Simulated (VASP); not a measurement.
# As (R-3m) in VASP: settings compared

The runs below take As through single point, with PBE0, HSE06.

Everything below comes from runs of VASP 6.6.1. Logs are shortened: lines on timing, memory, paths and dates and some standing lists are left out, and cuts for length are marked.

### 1 The cell of the first run

It takes space group R-3m (No. 166, trigonal). Conventional cell: a = 3.787 Å, b = 3.787 Å, c = 10.612 Å, α = 90.00°, β = 90.00°, γ = 120.00°. As (site symmetry 3m) has 6 As at 2.52 to 3.16 Å within 3.3 Å.

### 2 Single point, PBE0

Contents of POSCAR:

```
As
1.0
    1.8932528703      1.0930700543      3.5373346065
   -1.8932528703      1.0930700543      3.5373346065
    0.0000000000     -2.1861401086      3.5373346065
As
2
Direct
    0.2260000000      0.2260000000      0.2260000000
    0.7740000000      0.7740000000      0.7740000000
```

Contents of INCAR.step1:

```
SYSTEM = As
PREC = Accurate
ENCUT = 400
EDIFF = 1E-5
ISMEAR = -1
SIGMA = 0.05
LREAL = .False.
LASPH = .True.
NELM = 120
ALGO = Normal
ISIF = 2
LWAVE = .True.
LCHARG = .False.
GGA = PE
NBANDS = 22
GGA_COMPAT = .False.
```

Contents of INCAR.step2:

```
SYSTEM = As
PREC = Accurate
ENCUT = 400
EDIFF = 1E-6
ISMEAR = -1
SIGMA = 0.05
LREAL = .False.
LASPH = .True.
NELM = 120
ALGO = Normal
ISIF = 2
LWAVE = .False.
LCHARG = .False.
GGA = PE
LHFCALC = .True.
AEXX = 0.25
PRECFOCK = Normal
ISTART = 1
NBANDS = 22
GGA_COMPAT = .False.
```

Contents of KPOINTS:

```
Automatic mesh
0
Gamma
  4 4 4
  0 0 0
```

Potentials or basis: VASP PAW PBE potentials, release 64 (As_d).

Command:

```bash
$ cat potpaw_PBE.64/As_d/POTCAR > POTCAR
$ cp INCAR.step1 INCAR
$ mpirun -np 1 vasp_std > vasp.out
$ cp INCAR.step2 INCAR
$ mpirun -np 1 vasp_std > vasp.out
```

OUTCAR:

```text
SYSTEM = As
   PREC = Accurate
   ENCUT = 400
   EDIFF = 1E-6
   ISMEAR = -1
   LREAL = .False.
   LASPH = .True.
   NELM = 120
   ISIF = 2
   GGA = PE
   LHFCALC = .True.
   AEXX = 0.25
   PRECFOCK = Normal
   ISTART = 1

 ion  position               nearest neighbor table
   1  0.226  0.226  0.226-   2 2.52   2 2.52   2 2.52
   2  0.774  0.774  0.774-   1 2.52   1 2.52   1 2.52

  LATTYP: Found a trigonal (rhomboedric) cell.
 ALAT       =     4.1583584132
 COS(alpha) =     0.5854247172

  Lattice vectors:

 A1 = (   1.8932528703,   1.0930700543,   3.5373346065)
 A2 = (  -1.8932528703,   1.0930700543,   3.5373346065)
 A3 = (   0.0000000000,  -2.1861401086,   3.5373346065)

Analysis of symmetry for initial positions (statically):
=====================================================================
 Subroutine PRICEL returns:
 Original cell was already a primitive cell.

 Routine SETGRP: Setting up the symmetry group for a
 trigonal (rhombohedral) supercell.

 Subroutine GETGRP returns: Found 12 space group operations
 (whereof 12 operations were pure point group operations)
 out of a pool of 12 trial point group operations.

The static configuration has the point symmetry D_3d.

Analysis of symmetry for dynamics (positions and initial velocities):
=====================================================================
 Subroutine PRICEL returns:
 Original cell was already a primitive cell.

 Routine SETGRP: Setting up the symmetry group for a
 trigonal (rhombohedral) supercell.

 Subroutine GETGRP returns: Found 12 space group operations
 (whereof 12 operations were pure point group operations)
 out of a pool of 12 trial point group operations.

The dynamic configuration has the point symmetry D_3d.

 Subroutine INISYM returns: Found 12 space group operations
 (whereof 12 operations are pure point group operations),
 and found     1 'primitive' translations

----------------------------------------------------------------------------------------

                                     Primitive cell

  volume of cell :      43.9222

  direct lattice vectors                    reciprocal lattice vectors
     1.893252870  1.093070054  3.537334606     0.264095731  0.152475741  0.094232910
    -1.893252870  1.093070054  3.537334606    -0.264095731  0.152475741  0.094232910
     0.000000000 -2.186140109  3.537334606     0.000000000 -0.304951482  0.094232910

  length of vectors
     4.158358413  4.158358413  4.158358413     0.319179022  0.319179022  0.319179022

  position of ions in fractional coordinates (direct lattice)
     0.226000000  0.226000000  0.226000000
     0.774000000  0.774000000  0.774000000

  ion indices of the primitive-cell ions
   primitive index   ion index
                 1           1
                 2           2

----------------------------------------------------------------------------------------

 KPOINTS: Automatic mesh

Automatic generation of k-mesh.
 Grid dimensions read from file:
 generate k-points for:    4    4    4

 Generating k-lattice:

  Cartesian coordinates                     Fractional coordinates (reciprocal lattice)
     0.066023933  0.038118935  0.023558227     0.250000000  0.000000000  0.000000000
    -0.066023933  0.038118935  0.023558227     0.000000000  0.250000000  0.000000000
     0.000000000 -0.076237871  0.023558227     0.000000000  0.000000000  0.250000000

  Length of vectors
     0.079794755  0.079794755  0.079794755

  Shift w.r.t. Gamma in fractional coordinates (k-lattice)
     0.000000000  0.000000000  0.000000000

 Subroutine IBZKPT returns following result:
 ===========================================

 Found     13 irreducible k-points:

 Following reciprocal coordinates:
            Coordinates               Weight
  0.000000  0.000000  0.000000      1.000000
  0.250000  0.000000 -0.000000      6.000000
  0.500000  0.000000 -0.000000      3.000000
  0.250000  0.250000 -0.000000      6.000000
  0.500000  0.250000 -0.000000     12.000000
 -0.250000  0.250000  0.000000      6.000000
  0.500000  0.500000 -0.000000      3.000000
  0.250000  0.250000  0.250000      2.000000
  0.500000  0.250000  0.250000      6.000000
 -0.250000  0.250000  0.250000      6.000000
  0.500000  0.500000  0.250000      6.000000
 -0.250000  0.500000  0.250000      6.000000
  0.500000  0.500000  0.500000      1.000000
   k-points           NKPTS =     13   k-points in BZ     NKDIM =     64   number of bands    NBANDS=     22
   number of dos      NEDOS =    301   number of ions     NIONS =      2
   total plane-waves  NPLWV =  21952
   dimension x,y,z NGX =    28 NGY =   28 NGZ =   28
   dimension x,y,z NGXF=    56 NGYF=   56 NGZF=   56
   ions per type =               2
   NGX,Y,Z   is equivalent  to a cutoff of  11.19, 11.19, 11.19 a.u.
   NGXF,Y,Z  is equivalent  to a cutoff of  22.39, 22.39, 22.39 a.u.
 SYSTEM =  As
   PREC   = accura    normal or accurate (medium, high low for compatibility)
   ISTART =      1    job   : 0-new  1-cont  2-samecut
   ICHARG =      0    charge: 1-file 2-atom 10-const
   ISPIN  =      1    spin polarized calculation?
   LNONCOLLINEAR =      F non collinear calculations
   LSORBIT =      F    spin-orbit coupling
   LASPH  =      T    aspherical Exc in radial PAW
   ENCUT  =  400.0 eV  29.40 Ry    5.42 a.u.   6.78  6.78  6.78*2*pi/ulx,y,z
   NELM   =    120;   NELMIN=  2; NELMDL=  0     # of ELM steps
   EDIFF  = 0.1E-05   stopping-criterion for ELM
   LREAL  =      F    real-space projection
   EDIFFG = 0.1E-04   stopping-criterion for IOM
   NSW    =      0    number of steps for IOM
   IBRION =     -1    ionic relax: 0-MD 1-quasi-New 2-CG
   NFREE  =      0    steps in history (QN), initial steepest desc. (CG)
   ISIF   =      2    stress and relaxation
   ISYM   =      3    0-nonsym 1-usesym 2-fastsym
   POTIM  = 0.5000    time-step for ionic-motion
   TEBEG  =    0.0;   TEEND  =   0.0 temperature during run
   PSTRESS=    0.0 pullay stress
   NELECT =      30.0000    total number of electrons
   NUPDOWN=      -1.0000    fix difference up-down
   EMIN   =  10.00;   EMAX   =-10.00  energy-range for DOS
   EFERMI =   0.00;   METHOD = LEGACY
   ISMEAR =    -1;   SIGMA  =   0.05  broadening in eV -4-tet -1-fermi 0-gaus
   EFERMI_NEDOS =   21; number of points for ismear=-14 and -15
   IALGO  =     38    algorithm
   IMIX   =      1    mixing-type and parameters
     AMIX     =   0.40;   BMIX     =  1.00
     AMIX_MAG =   1.60;   BMIX_MAG =  1.00
  volume/ion in A,a.u.               =      21.96       148.20
  Fermi-wavevector in a.u.,A,eV,Ry     =   1.441741  2.724495 28.281302  2.078617
  Thomas-Fermi vector in A             =   2.560339
   LORBIT       =      0    0 simple, 1 ext, 2 COOP (PROOUT), +10 PAW based schemes
   GGA     = PE    functional components
   LHFCALC =     T    Hartree Fock is set to
   PRECFOCK=normal    Normal, Fast or Accurate (Low or Medium for compatibility)
   ENCUT4O =  -1.0   cutoff for four orbital integrals eV
   NKREDX  =     1    reduce k-point grid by
   NKREDY  =     1    reduce k-point grid by
   NKREDZ  =     1    reduce k-point grid by
   AEXX    =    0.2500 exact exchange contribution
   HFSCREEN=    0.0000 screening length (either q_TF or 0.3 A-1)
   HFSCREENC=   0.0000 screening length for correlation (either q_TF or 0.3 A-1)
   ENCUTFOCK=  -1.0 apply spherical cutoff to Coloumb kernel
   IVDW    =     0    specifies the selected vdW correction
   LEPSILON=     F    determine dielectric tensor
   LRPA    =     F    only Hartree local field effects (RPA)
 non-spin polarized calculation
  energy-cutoff  :      400.00
  volume of cell :       43.92
 maximum number of plane-waves:       804
  NGX = 24; NGY = 24; NGZ = 24

 number of electron      30.0000000 magnetization

 Free energy of the ion-electron system (eV)
  ---------------------------------------------------
  ext. energy  EPLUGINS =         0.00000000
  ---------------------------------------------------
  free energy    TOTEN  =       -12.51713875 eV

  energy without entropy =      -12.51713706  energy(sigma->0) =      -12.51713790

 E-fermi :   3.2333     XC(G=0):  -8.3446

 val. band max:        2.7057162702   @ k =   0.5000   0.5000   0.5000
 cond. band min:       3.7890195651   @ k =   0.5000   0.0000  -0.0000
 fundamental gap:      1.0833032948
 Fermi energy:         3.2333182505

 k-point     1 :       0.0000    0.0000    0.0000
  band No.  band energies     occupation
      1     -37.0890      2.00000
      2     -37.0890      2.00000
      3     -37.0438      2.00000
      4     -37.0438      2.00000
      5     -37.0047      2.00000
      6     -36.9737      2.00000
[... 14 lines left out ...]
     21      11.9104      0.00000
     22      13.4328      0.00000

 k-point     2 :       0.2500    0.0000   -0.0000
  band No.  band energies     occupation
      1     -37.0843      2.00000
      2     -37.0732      2.00000
      3     -37.0374      2.00000
      4     -37.0311      2.00000
      5     -37.0023      2.00000
      6     -36.9822      2.00000
[... 14 lines left out ...]
     21      12.2764      0.00000
     22      16.8313      0.00000

 k-point     3 :       0.5000    0.0000   -0.0000
  band No.  band energies     occupation
      1     -37.0786      2.00000
      2     -37.0509      2.00000
      3     -37.0224      2.00000
      4     -37.0096      2.00000
      5     -37.0057      2.00000
      6     -36.9994      2.00000
[... 14 lines left out ...]
     21      16.2453      0.00000
     22      16.3673      0.00000
[... 201 lines left out ...]
 k-point    12 :      -0.2500    0.5000    0.2500
  band No.  band energies     occupation
      1     -37.0848      2.00000
      2     -37.0468      2.00000
      3     -37.0258      2.00000
      4     -37.0199      2.00000
      5     -37.0010      2.00000
      6     -36.9966      2.00000
[... 14 lines left out ...]
     21      16.9806      0.00000
     22      17.2329      0.00000

 k-point    13 :       0.5000    0.5000    0.5000
  band No.  band energies     occupation
      1     -37.0787      2.00000
      2     -37.0787      2.00000
      3     -37.0392      2.00000
      4     -37.0392      2.00000
      5     -37.0002      2.00000
      6     -36.9757      2.00000
[... 14 lines left out ...]
     21      15.1903      0.00000
     22      16.4067      0.00000

------------------------ aborting loop because EDIFF is reached ----------------------------------------

  FORCE on cell =-STRESS in cart. coord.  units (eV):
  Direction    XX          YY          ZZ          XY          YZ          ZX
  --------------------------------------------------------------------------------------
  -------------------------------------------------------------------------------------
  Total       -0.0705181     -0.0705181     -0.5033201     -0.0000000      0.0000000      0.0000000
  in kB       -2.5723346     -2.5723346    -18.3599208     -0.0000000      0.0000000      0.0000000
  external PRESSURE =      -7.8348634 kB  Pullay stress =       0.0000000 kB

 VOLUME and BASIS-vectors are now :
 -----------------------------------------------------------------------------
  energy-cutoff  :      400.00
  volume of cell :       43.92
      direct lattice vectors                 reciprocal lattice vectors
     1.893252870  1.093070054  3.537334606     0.264095731  0.152475741  0.094232910
    -1.893252870  1.093070054  3.537334606    -0.264095731  0.152475741  0.094232910
     0.000000000 -2.186140109  3.537334606     0.000000000 -0.304951482  0.094232910

 POSITION                                       TOTAL-FORCE (eV/Angst)
 -----------------------------------------------------------------------------------
      0.00000      0.00000      2.39831         0.000000      0.000000     -0.310763
      0.00000      0.00000      8.21369         0.000000     -0.000000      0.310763
 -----------------------------------------------------------------------------------
    total drift:                               -0.000001      0.000000     -0.000002

  FREE ENERGIE OF THE ION-ELECTRON SYSTEM (eV)
  ---------------------------------------------------
  free  energy   TOTEN  =       -12.5171387524 eV

  energy  without entropy=      -12.5171370553  energy(sigma->0) =      -12.51713790
```

Run time: 15 min. Hardware: 1 thread of AMD EPYC 9R45 (Zen 5), shared host; peak memory 0.13 GiB.

What came out:

```
Free energy            : -12.5171 eV
Pressure               : -0.8 GPa
Largest force          : 0.311 eV/Å
Band gap on the k mesh : 1.08 eV (least direct gap 1.16 eV)
```

Forces in eV/Å, atoms in the order of the input:
```
As   0.000  0.000 -0.311
As   0.000  0.000  0.311
```

Caveat: the k points lie up to 0.50 Å⁻¹ apart; the PAW data sets were made with another functional, which shifts forces and pressure a little. A k mesh can miss the band edges.

### 3 Single point, HSE06, non-collinear spin, zero start, spin-orbit coupling

This run uses another cell than the first one, of 21.53 Å³/atom.

Contents of POSCAR:

```
As
1.0
    1.8807968987      1.0858785957      3.5140619945
   -1.8807968987      1.0858785957      3.5140619945
    0.0000000000     -2.1717571915      3.5140619945
As
2
Direct
    0.2260000000      0.2260000000      0.2260000000
    0.7740000000      0.7740000000      0.7740000000
```

Contents of INCAR.step1:

```
SYSTEM = As
PREC = Accurate
ENCUT = 520
EDIFF = 1E-5
ISMEAR = -1
SIGMA = 0.05
LREAL = .False.
LASPH = .True.
NELM = 150
ALGO = Normal
ISIF = 2
LWAVE = .True.
LNONCOLLINEAR = .True.
MAGMOM = 0 0 0 0 0 0
LORBIT = 11
LSORBIT = .True.
GGA_COMPAT = .False.
LORBMOM = .True.
GGA = PE
NBANDS = 22
```

Contents of INCAR.step2:

```
SYSTEM = As
PREC = Accurate
ENCUT = 520
EDIFF = 1E-7
ISMEAR = -1
SIGMA = 0.05
LREAL = .False.
LASPH = .True.
NELM = 150
ALGO = Normal
ISIF = 2
LWAVE = .False.
LCHARG = .True.
LNONCOLLINEAR = .True.
MAGMOM = 0 0 0 0 0 0
LORBIT = 11
LSORBIT = .True.
GGA_COMPAT = .False.
LORBMOM = .True.
GGA = PE
LHFCALC = .True.
HFSCREEN = 0.2079
PRECFOCK = Normal
LVHAR = .True.
ISTART = 1
NBANDS = 22
```

Contents of KPOINTS:

```
regular mesh
0
Gamma
  4 4 4
  0 0 0
```

Potentials or basis: VASP PAW PBE potentials, release 64 (As).

Command:

```bash
$ cat potpaw_PBE.64/As/POTCAR > POTCAR
$ cp INCAR.step1 INCAR
$ mpirun -np 1 vasp_ncl > vasp.out
$ cp INCAR.step2 INCAR
$ mpirun -np 1 vasp_ncl > vasp.out
```

Wall time 55 min (1 thread of AMD EPYC 7R43 (Zen 3), shared host); peak memory 0.38 GiB.

It converged, with:

* Free energy: -11.2855 eV
* Pressure: 0.7 GPa
* Largest force: 0.176 eV/Å
* Net moment: 0.00 μB per cell
* Valence electrons inside the program's atomic spheres: As 2.75

Forces in eV/Å, atoms in the order of the input:
```
As   0.000  0.000 -0.176
As   0.000  0.000  0.176
```

Stress tensor (GPa, compression positive):
```
 1.46  0.00  0.00
 0.00  1.46  0.00
 0.00  0.00 -0.84
```

Moments on the atoms (μB; x, y, z):
```
As  0.00 0.00 0.00
As  0.00 0.00 0.00
```

Caveat: the k points lie up to 0.50 Å⁻¹ apart; the PAW data sets were made with another functional, which shifts forces and pressure a little.

(Part 1 of 3 ends here.)

The gap in the log of VASP goes by the Fermi energy; the results here count the filled bands.